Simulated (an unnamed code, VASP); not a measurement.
Ta2N in VASP and in the unnamed code

```
CELL_PARAMETERS angstrom
5.29657 0.00000 0.00000
-2.64829 4.58697 0.00000
0.00000 0.00000 4.93918
ATOMIC_POSITIONS crystal
Ta 0.66636 0.66636 0.75362
Ta 0.00000 0.33364 0.75362
Ta 0.33364 0.00000 0.75362
Ta 0.33364 0.33364 0.24638
Ta 0.00000 0.66636 0.24638
Ta 0.66636 0.00000 0.24638
N 0.66667 0.33333 0.50000
N 0.33333 0.66667 0.50000
N 0.00000 0.00000 0.00000
```

Alike in both runs: task single point; functional PBEsol; k mesh 12 × 12 × 8; occupations gaussian, width 0.2 eV; no spin polarisation.

|  | VASP | unnamed code |
| --- | --- | --- |
| version | VASP 6.6.1 | unnamed code |
| potentials or method | VASP PAW PBE potentials, release 64 (Ta_pv, N) | scalar-relativistic, plane waves, PAW |
| plane-wave cutoff (eV) | 520 | 420 |
| valence electrons in the cell | 81 | 93 |

The unnamed code gave:

- gap on the k mesh at the Fermi level (eV): none
- pressure (GPa): -5.3
- traceless stress, the component that is largest in VASP (GPa): 0.14
- rms of the force components (eV/Å): 0.066

What did VASP give for the same quantities?

gap on the k mesh at the Fermi level (eV): none; pressure (GPa): -4.7; traceless stress, the component that is largest in VASP (GPa): 0.12; rms of the force components (eV/Å): 0.058.

VASP's potentials were made for PBE, not for PBEsol. Atom by atom the forces differ by 0.008 eV/Å (rms over components). A gap of «none» marks a metal or a gap that the smearing closes. VASP's potentials hold 81 valence electrons a cell and the unnamed code's 93, so a difference there can come from the potentials and not from the codes.

Neither program's run includes spin-orbit coupling.

How long it took:

|  | VASP | unnamed code |
| --- | --- | --- |
| wall time | not given | 50 s |
| run on | 1 core | 2 threads |
| processor | Intel Xeon 6975P-C (Granite Rapids) | Intel Xeon at 2.5 GHz (Skylake/Cascade Lake) |
| launch command | `mpirun -np 1 vasp_std > vasp.out` | `dft run input.yaml --threads 2 --pin off --max-ram 5120MiB --backend cpu --events-out ev --progress --plain --runs-dir out` |

Each time is that of a single run on a host shared with other jobs, which can slow it. A time includes anything else that the run computed. The unnamed code was a development build.
